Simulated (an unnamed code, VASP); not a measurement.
**TiO2: VASP beside the unnamed code**

INCAR

```
PREC     = Accurate       # precision mode
ENCUT    = 520            # plane-wave cutoff, eV
EDIFF    = 1E-6           # SCF threshold, eV
ISMEAR   = -1             # smearing method
SIGMA    = 0.02           # smearing width, eV
LREAL    = F              # projectors in reciprocal space
LASPH    = T              # aspherical terms in the spheres
NELM     = 60             # most SCF steps
ALGO     = Normal         # electronic algorithm
ISIF     = 2              # what is computed and relaxed
LWAVE    = F              # write WAVECAR
LCHARG   = F              # write CHGCAR
GGA      = PE             # functional
NBANDS   = 33             # bands
```

The input KPOINTS:

```
Automatic mesh
0
Gamma
  6 6 8
```

Contents of POSCAR:

```
TiO2
1.0
    4.5968460062      0.0000000000      0.0000000000
    0.0000000000      4.5968460062      0.0000000000
    0.0000000000      0.0000000000      2.9535015015
Ti O
2 4
Direct
    0.0000000000      0.0000000000      0.0000000000
    0.5000000000      0.5000000000      0.5000000000
    0.3046430012      0.3046430012      0.0000000000
    0.1953569988      0.8046430012      0.5000000000
    0.6953569988      0.6953569988      0.0000000000
    0.8046430012      0.1953569988      0.5000000000
```

Input for the unnamed code:

```yaml
crystal:
  lattice:
    - [4.5968460062, 0.0, 0.0]
    - [0.0, 4.5968460062, 0.0]
    - [0.0, 0.0, 2.9535015015]
  atoms:
    - { symbol: Ti, position: [0.0, 0.0, 0.0] }
    - { symbol: Ti, position: [0.5, 0.5, 0.5] }
    - { symbol: O, position: [0.3046430012, 0.3046430012, 0.0] }
    - { symbol: O, position: [0.1953569988, 0.8046430012, 0.5] }
    - { symbol: O, position: [0.6953569988, 0.6953569988, 0.0] }
    - { symbol: O, position: [0.8046430012, 0.1953569988, 0.5] }
kpoints:
  mp_grid: { grid: [6, 6, 8] }
  band_path:
    path:
      - [0.0, 0.0, 0.0]
      - [0.0, 0.5, 0.0]
      - [0.5, 0.5, 0.0]
      - [0.0, 0.0, 0.5]
      - [0.0, 0.5, 0.5]
      - [0.5, 0.5, 0.5]
    npoints: 1
hamiltonian:
  xc: pbe
scf:
  occupations: { method: fermi_dirac, width: 0.02 }
  n_extra_bands: 5
output:
  forces: true
  stress: true
  eigenvalues: true
```

Alike in both runs: task single point; functional PBE; k mesh 6 × 6 × 8; occupations fermi-dirac, width 0.02 eV; no spin polarisation.

|  | VASP | unnamed code |
| --- | --- | --- |
| version | VASP 6.6.1 | unnamed code |
| potentials or method | VASP PAW PBE potentials, release 64 (Ti_sv, O) | plane waves, PAW |
| plane-wave cutoff (eV) | 520 | 420 |
| valence electrons in the cell | 48 | 48 |

```tsv
	VASP	unnamed code	unnamed code less VASP
gap on the k mesh at the Fermi level (eV)	1.86	1.89	+0.027
pressure (GPa)	5.9	5.2	-0.69
traceless stress, the component that is largest in VASP (GPa)	0.04	-0.17	-0.209
rms of the force components (eV/Å)	0.038	0.026	-0.0125
```

Atom by atom the forces differ by 0.013 eV/Å (rms over components). With one functional, cell and mesh, what is left measures potentials, basis and numerics.

Run times:

- unnamed code: 1.6 s of wall time on 4 threads of an Arm Neoverse V1, started by `dft run input.yaml --threads 4 --pin off --max-ram 5529MiB --backend cpu --events-out ev --progress --plain --runs-dir out`.

Each run was timed once on a host shared with other jobs, which can slow it. A run may also have computed things that aren't shown. The unnamed code was a development build.
